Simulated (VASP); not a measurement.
The system is FeO.

```
Fe O
1.0
     1.51882    0.87689    2.51958
    -1.51882    0.87689    2.51958
     0.00000   -1.75378    2.51958
Fe O
1 1
Cartesian
  0.0000 0.0000 0.0000
  0.0000 0.0000 3.7794
```

Base run:

| Item | Value |
| --- | --- |
| Program | VASP 6.6.1 |
| Functional | PBEsol |
| Potentials or basis | VASP PAW PBE potentials, release 64 (Fe, O) |
| Cutoff | 600 eV |
| k mesh | 8 × 8 × 8 |
| Occupations | methfessel-paxton, width 0.1 eV |
| Spin | collinear spin, ferromagnetic start |
| Starting moments | [3.41, 0.21] μB |
| Fixed moment | 3.5 μB |

Its results: pressure -15.3 GPa; site moments Fe +3.26; O +0.18 μB.

**Question.** The run is repeated on the same cell with these changes: fixed moment from 3.5 μB to 2.1 μB; moments at the start from [3.41, 0.21] to [2.17, 0.0]. What comes out?

**Answer.** Pressure -27.5 GPa; site moments Fe +2.08; O -0.01 μB.

Caveats: the cell stands under tension; the PAW data sets were made with another functional, which shifts forces and pressure a little; the total moment is fixed, so each spin has its own Fermi level and the state may be an excited one; a cell with one magnetic atom can't hold antiferromagnetic order, which such compounds often take.

Time and hardware: of two timed runs behind this (PBEsol single point; inputs of 2 atoms), the shorter took 76 s of wall time and the longer 77 s, on one MPI rank of Intel Xeon Platinum 8275CL (Skylake/Cascade Lake). Launch command: `mpirun -np 1 vasp_std > vasp.out`. The hosts were shared, so the times are rough.
